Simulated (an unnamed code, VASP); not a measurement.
Two plane-wave programs on GdRe

File INCAR:

```
SYSTEM = GdRe
ALGO = All
EDIFF = 1E-6
ENCUT = 690
GGA = PE
GGA_COMPAT = .False.
ISEARCH = 1
ISIF = 2
ISMEAR = 0
ISPIN = 2
KPAR = 4
LASPH = .True.
LCHARG = .False.
LMAXMIX = 6
LORBIT = 11
LREAL = .False.
LWAVE = .False.
MAGMOM = 7.61 0
NBANDS = 24
NELM = 300
PREC = Accurate
SIGMA = 0.05
```

File KPOINTS:

```
k-points
0
Gamma
  10 10 10
  0 0 0
```

File POSCAR:

```
GdRe
1.0
    3.4828186842      0.0000000000      0.0000000000
    0.0000000000      3.4828186842      0.0000000000
    0.0000000000      0.0000000000      3.4828186842
Gd Re
1 1
Direct
    0.0000000000      0.0000000000      0.0000000000
    0.5000000000      0.5000000000      0.5000000000
```

Input for the unnamed code:

```yaml
crystal:
  lattice:
    - [3.4828186842, 0.0, 0.0]
    - [0.0, 3.4828186842, 0.0]
    - [0.0, 0.0, 3.4828186842]
  atoms:
    - { symbol: Gd, position: [0.0, 0.0, 0.0], spin: 7.61 }
    - { symbol: Re, position: [0.5, 0.5, 0.5] }
basis:
  ecutwfc: 420
  ecutrho_ratio: 4
kpoints:
  mp_grid: { grid: [10, 10, 10] }
hamiltonian:
  xc: pbe
scf:
  occupations: { method: gaussian, width: 0.05 }
output:
  forces: true
  stress: true
  eigenvalues: true
  populations: true
magnetization:
  spin_polarized: true
```

Alike in both runs: task single point; functional PBE; k mesh 10 × 10 × 10; occupations gaussian, width 0.05 eV; collinear spin.

|  | VASP | unnamed code |
| --- | --- | --- |
| version | VASP 6.6.1 | unnamed code |
| potentials or method | VASP PAW PBE potentials, release 64 (Gd, Re) | scalar-relativistic, plane waves, PAW |
| plane-wave cutoff (eV) | 690 | 420 |
| valence electrons in the cell | 25 | 33 |

|  | VASP | unnamed code | unnamed code less VASP |
| --- | --- | --- | --- |
| gap on the k mesh at the Fermi level (eV) | none | none | - |
| pressure (GPa) | -2.0 | -2.1 | -0.02 |
| net moment per atom (μB) | 3.13 | 3.11 | -0.024 |
| size of the moment on the site where the two differ most (μB) | 6.77 | 6.92 | +0.151 |

Site moments also hang on the region over which each program counts them. A gap of «none» marks a metal or a gap that the smearing closes. VASP's potentials hold 25 valence electrons a cell and the unnamed code's 33, so a difference there can come from the potentials and not from the codes. The unnamed code's warnings: stability check not made.

Neither program's run includes spin-orbit coupling.

Run times:

- unnamed code: 8.7 s of wall time on 2 threads of an Arm Neoverse V2, started by `dft run input.yaml --threads 2 --pin off --max-ram 2662MiB --backend cpu --events-out ev --progress --plain --runs-dir out`.

Each run was timed once on a host shared with other jobs, which can slow it. A time includes anything else that the run computed. The unnamed code was a development build.
